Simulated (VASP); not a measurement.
# InSb2 (P6/mmm) in VASP: relaxation of cell and atoms with PBE

Aim: the relaxation of cell and atoms of InSb2 with PBE.

All numbers are computed with VASP 6.6.1; they aren't measurements. Logs are shortened: lines on timing, memory, paths and dates and some standing lists are left out, and cuts for length are marked.

### Step 1. The cell of the first run

It takes space group P6/mmm (No. 191, hexagonal). The conventional cell has a = 5.751 Å, b = 5.751 Å, c = 3.037 Å, α = 90.00°, β = 90.00°, γ = 120.00°. In (site symmetry 6/mmm) has 2 In at 3.04 Å and 6 Sb at 3.32 Å within 4.0 Å. Within 4.0 Å of Sb (site symmetry -6m2) lie 5 Sb at 3.04 to 3.32 Å and 3 In at 3.32 Å.

The cell was generated, and may not be a known phase.

### Step 2. Relaxation of cell and atoms, PBE

Contents of INCAR:

```
PREC     = Accurate       # precision mode
ENCUT    = 600            # plane-wave cutoff, eV
EDIFF    = 1E-7           # SCF threshold, eV
ISMEAR   = 0              # smearing method
SIGMA    = 0.1            # smearing width, eV
LREAL    = False          # projectors in reciprocal space
LASPH    = True           # aspherical terms in the spheres
NELM     = 80             # most SCF steps
ALGO     = Normal         # electronic algorithm
ISIF     = 3              # what is computed and relaxed
LWAVE    = False          # write WAVECAR
LCHARG   = False          # write CHGCAR
GGA      = PE             # functional
IBRION   = 2              # ionic algorithm
NSW      = 100            # ionic steps
EDIFFG   = -0.01          # ionic threshold
```

Contents of KPOINTS:

```
regular mesh
0
Gamma
  12 12 16
```

Contents of POSCAR:

```
InSb2
1.0
    5.7506457202      0.0000000000      0.0000000000
   -2.8753228601      4.9802052819      0.0000000000
    0.0000000000      0.0000000000      3.0371072301
In Sb
1 2
Direct
    0.0000000000      0.0000000000      0.5000000000
    0.3333333333      0.6666666667      0.5000000000
    0.6666666667      0.3333333333      0.5000000000
```

Potentials or basis: VASP PAW PBE potentials, release 64 (In_d, Sb).

The run is started by

```
cat potpaw_PBE.64/In_d/POTCAR potpaw_PBE.64/Sb/POTCAR > POTCAR
mpirun -np 1 vasp_std > vasp.out
```

OUTCAR:

```text
PREC = Accurate
   ENCUT = 600
   EDIFF = 1E-7
   ISMEAR = 0
   LREAL = False
   LASPH = True
   NELM = 80
   ISIF = 3
   GGA = PE
   IBRION = 2
   NSW = 100
   EDIFFG = -0.01

 ion  position               nearest neighbor table
   1  0.000  0.000  0.500-   2 3.32   3 3.32   3 3.32   2 3.32   3 3.32   2 3.32
   2  0.333  0.667  0.500-   1 3.32   3 3.32   3 3.32   1 3.32   1 3.32   3 3.32
   3  0.667  0.333  0.500-   2 3.32   1 3.32   2 3.32   1 3.32   1 3.32   2 3.32

  LATTYP: Found a hexagonal cell.
 ALAT       =     5.7506457202
 C/A-ratio  =     0.5281332528

  Lattice vectors:

 A1 = (   5.7506457202,   0.0000000000,   0.0000000000)
 A2 = (  -2.8753228601,   4.9802052819,   0.0000000000)
 A3 = (   0.0000000000,   0.0000000000,   3.0371072301)

Analysis of symmetry for initial positions (statically):
=====================================================================
 Subroutine PRICEL returns:
 Original cell was already a primitive cell.

 Routine SETGRP: Setting up the symmetry group for a
 hexagonal supercell.

 Subroutine GETGRP returns: Found 24 space group operations
 (whereof 24 operations were pure point group operations)
 out of a pool of 24 trial point group operations.

The static configuration has the point symmetry D_6h.

Analysis of symmetry for dynamics (positions and initial velocities):
=====================================================================
 Subroutine PRICEL returns:
 Original cell was already a primitive cell.

 Routine SETGRP: Setting up the symmetry group for a
 hexagonal supercell.

 Subroutine GETGRP returns: Found 24 space group operations
 (whereof 24 operations were pure point group operations)
 out of a pool of 24 trial point group operations.

The dynamic configuration has the point symmetry D_6h.

 Subroutine INISYM returns: Found 24 space group operations
 (whereof 24 operations are pure point group operations),
 and found     1 'primitive' translations

----------------------------------------------------------------------------------------

                                     Primitive cell

  volume of cell :      86.9809

  direct lattice vectors                    reciprocal lattice vectors
     5.750645720  0.000000000  0.000000000     0.173893515  0.100397468  0.000000000
    -2.875322860  4.980205282  0.000000000     0.000000000  0.200794936  0.000000000
     0.000000000  0.000000000  3.037107230     0.000000000  0.000000000  0.329260683

  length of vectors
     5.750645720  5.750645720  3.037107230     0.200794936  0.200794936  0.329260683

  position of ions in fractional coordinates (direct lattice)
     0.000000000  0.000000000  0.500000000
     0.333333333  0.666666667  0.500000000
[... 106 lines left out ...]
   AEXX    =    0.0000 exact exchange contribution
   IVDW    =     0    specifies the selected vdW correction
   LEPSILON=     F    determine dielectric tensor
   LRPA    =     F    only Hartree local field effects (RPA)
 conjugate gradient relaxation of ions
 non-spin polarized calculation
 Gauss-broadening in eV      SIGMA  =   0.10
  energy-cutoff  :      600.00
  volume of cell :       86.98
 maximum number of plane-waves:      2946
 NGX is ok and might be reduce to    48

--------------------------------------- Ionic step        1  -------------------------------------------

 number of electron      22.9999994 magnetization

 Free energy of the ion-electron system (eV)
  ---------------------------------------------------
  ext. energy  EPLUGINS =         0.00000000
  ---------------------------------------------------
  free energy    TOTEN  =       -10.54737373 eV

  energy without entropy =      -10.54053907  energy(sigma->0) =      -10.54395640

------------------------ aborting loop because EDIFF is reached ----------------------------------------

  FORCE on cell =-STRESS in cart. coord.  units (eV):
  Direction    XX          YY          ZZ          XY          YZ          ZX
  --------------------------------------------------------------------------------------
  -------------------------------------------------------------------------------------
  Total       -0.5215353     -0.5215353      0.5854885     -0.0000000      0.0000000      0.0000000
  in kB       -9.6066141     -9.6066141     10.7846225     -0.0000000      0.0000000      0.0000000
  external PRESSURE =      -2.8095352 kB  Pullay stress =       0.0000000 kB
[... 135 lines left out ...]
--------------------------------------- Ionic step        5  -------------------------------------------

 number of electron      22.9999994 magnetization

 Free energy of the ion-electron system (eV)
  ---------------------------------------------------
  ext. energy  EPLUGINS =         0.00000000
  ---------------------------------------------------
  free energy    TOTEN  =       -10.55357148 eV

  energy without entropy =      -10.54606231  energy(sigma->0) =      -10.54981689

 E-fermi :   7.2076     XC(G=0):  -9.8269

 val. band max:        7.2034063557   @ k =   0.0000   0.0000   0.5000
 cond. band min:       7.2163028839   @ k =   0.3333   0.3333   0.4375
 fundamental gap:      0.0128965282
 Fermi energy:         7.2076232014

 k-point     1 :       0.0000    0.0000    0.0000
  band No.  band energies     occupation
      1      -7.5545      2.00000
      2      -7.2845      2.00000
      3      -7.2845      2.00000
      4      -7.0929      2.00000
      5      -7.0929      2.00000
      6      -4.6858      2.00000
      7      -1.5432      2.00000
      8       2.3463      2.00000
      9       3.5273      2.00000
     10       3.5273      2.00000
     11       4.6718      2.00000
     12       4.6718      2.00000
     13      11.3000      0.00000
     14      13.0200      0.00000
[... 401 lines left out ...]
      2      -7.2926      2.00000
      3      -7.2765      2.00000
      4      -7.1028      2.00000
      5      -7.1023      2.00000
      6      -4.0996      2.00000
      7      -2.3909      2.00000
      8       0.9749      2.00000
      9       2.5681      2.00000
     10       5.0039      2.00000
     11       6.9918      1.99773
     12       8.0158      0.00000
     13       9.6114      0.00000
     14      10.9362      0.00000
     15      11.0319      0.00000

 [... further k-points ...]

------------------------ aborting loop because EDIFF is reached ----------------------------------------

  FORCE on cell =-STRESS in cart. coord.  units (eV):
  Direction    XX          YY          ZZ          XY          YZ          ZX
  --------------------------------------------------------------------------------------
  -------------------------------------------------------------------------------------
  Total        0.0161540      0.0161540     -0.0021845     -0.0000000      0.0000000     -0.0000000
  in kB        0.2999272      0.2999272     -0.0405590     -0.0000000      0.0000000     -0.0000000
  external PRESSURE =       0.1864318 kB  Pullay stress =       0.0000000 kB
[... 18 lines left out ...]
  FREE ENERGIE OF THE ION-ELECTRON SYSTEM (eV)
  ---------------------------------------------------
  free  energy   TOTEN  =       -10.5535714833 eV

  energy  without entropy=      -10.5460623062  energy(sigma->0) =      -10.54981689

 reached required accuracy - stopping structural energy minimisation
```

OSZICAR:

```text
N       E                     dE             d eps       ncg     rms          rms(c)
DAV:   1     0.152542074114E+03    0.15254E+03   -0.10570E+04  5138   0.162E+03
DAV:   2     0.133786093239E+01   -0.15120E+03   -0.14966E+03  5641   0.344E+02
[... 39 lines left out ...]
DAV:   1    -0.105538552616E+02   -0.29893E-03   -0.78614E-03  6355   0.147E+00    0.102E-01
DAV:   2    -0.105536095129E+02    0.24575E-03   -0.57452E-04  6355   0.441E-01    0.371E-02
DAV:   3    -0.105535700971E+02    0.39416E-04   -0.13554E-04  6876   0.191E-01    0.163E-02
DAV:   4    -0.105535702733E+02   -0.17621E-06   -0.36103E-06  5186   0.182E-02    0.940E-03
DAV:   5    -0.105535709859E+02   -0.71265E-06   -0.71279E-07  5928   0.775E-03    0.335E-03
DAV:   6    -0.105535715750E+02   -0.58908E-06   -0.16895E-07  3928   0.383E-03    0.589E-04
DAV:   7    -0.105535714833E+02    0.91745E-07   -0.20198E-08  2663   0.190E-03
   5 F= -.10553571E+02 E0= -.10549817E+02  d E =-.150590E-04
```

CONTCAR:

```text
InSb2
   1.00000000000000
     5.7056268431807577   -0.0000000000000000   -0.0000000000000000
    -2.8528134215903789    4.9412177907504908    0.0000000000000000
     0.0000000000000000    0.0000000000000000    3.0608119944465133
  In              Sb
     1     2
Direct
     0.0000000000000000    0.0000000000000000    0.5000000000000000
     0.3333333332999970    0.6666666667000030    0.5000000000000000
     0.6666666667000030    0.3333333332999970    0.5000000000000000

  0.00000000E+00  0.00000000E+00  0.00000000E+00
  0.00000000E+00  0.00000000E+00  0.00000000E+00
  0.00000000E+00  0.00000000E+00  0.00000000E+00
```

Run time: 15 min. Hardware: 1 thread of Intel Xeon 8259CL, shared host; peak memory 0.47 GiB.

Results:

```
Free energy                           : -10.5536 eV
Relaxed volume                        : 28.76 Å³/atom
Relaxed cell                          : a = 5.706 Å, b = 5.706 Å, c = 3.061 Å, α = 90.00°, β = 90.00°, γ = 120.00°
Space group after relaxing (to 0.1 Å) : P6/mmm (No. 191)
Energy gained by relaxing             : 2.1 meV/atom
Ionic steps                           : 5
Pressure after relaxing               : 0.0 GPa
```

Step by step:
```tsv
step	energy change (eV)	largest force (eV/Å)	pressure (GPa)	volume (Å³)
1	0.0000	0.0000	-0.28	86.98
2	-0.0061	0.0000	-0.01	86.33
3	-0.0062	0.0000	-0.05	86.42
4	-0.0062	0.0000	-0.04	86.40
5	-0.0062	0.0000	0.02	86.29
```

Final structure:
```
CELL_PARAMETERS angstrom
5.70563 0.00000 0.00000
-2.85281 4.94122 0.00000
0.00000 0.00000 3.06081
ATOMIC_POSITIONS crystal
In 0.00000 0.00000 0.50000
Sb 0.33333 0.66667 0.50000
Sb 0.66667 0.33333 0.50000
```

Caveat: the highest band is partly filled, so the run has too few bands; spin-orbit coupling is left out, which moves the levels of the heavy elements.
